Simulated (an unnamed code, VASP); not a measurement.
# BN: VASP beside the unnamed code

```xyz
12
Lattice="1.8123 -1.8123 0.0000 1.8123 0.0000 -1.8123 7.3937 7.3937 7.3937" Properties=species:S:1:pos:R:3 pbc="T T T"
B     4.6817    1.0570    2.8693
B     2.8693    1.0570    1.0570
B     6.4940    2.8693    2.8693
B    10.1187    4.6817    4.6817
B     6.4940    4.6817    4.6817
B     2.8693   -0.7554   -0.7554
N     5.5878    1.9631    1.9631
N     1.9631    1.9631    1.9631
N     5.5878    3.7755    3.7755
N     9.2125    5.5878    5.5878
N     5.5878    5.5878    5.5878
N     1.9631    0.1508    0.1508
```

Alike in both runs: task single point; functional PBE; k mesh 10 × 10 × 2; occupations gaussian, width 0.05 eV; no spin polarisation.

```csv
,VASP,unnamed code
version,VASP 6.6.1,unnamed code
potentials or method,"VASP PAW PBE potentials, release 64 (B, N)","scalar-relativistic, plane waves, PAW"
plane-wave cutoff (eV),520,420
valence electrons in the cell,48,48
```

|  | VASP | unnamed code | unnamed code less VASP |
| --- | --- | --- | --- |
| gap on the k mesh at the Fermi level (eV) | 4.00 | 4.01 | +0.009 |
| least direct gap on the mesh (eV) | 5.98 | 5.99 | +0.011 |
| pressure (GPa) | -4.5 | -4.7 | -0.20 |
| traceless stress, the component that is largest in VASP (GPa) | -3.65 | -3.63 | +0.025 |
| rms of the force components (eV/Å) | 0.523 | 0.520 | -0.0033 |

Atom by atom the forces differ by 0.004 eV/Å (rms over components).

Time and hardware:

|  | VASP | unnamed code |
| --- | --- | --- |
| wall time | not given | 2 s |
| run on | 1 core | 2 threads |
| processor | Intel Xeon Platinum 8559C (Emerald Rapids) | Intel Xeon Platinum 8488C (Sapphire Rapids) |
| launch command | `mpirun -np 1 vasp_std > vasp.out` | `dft run input.yaml --threads 2 --pin off --max-ram 5120MiB --backend cpu --events-out ev --progress --plain --runs-dir out` |

Each time is that of a single run on a host shared with other jobs, which can slow it. A time includes anything else that the run computed. The unnamed code was a development build.
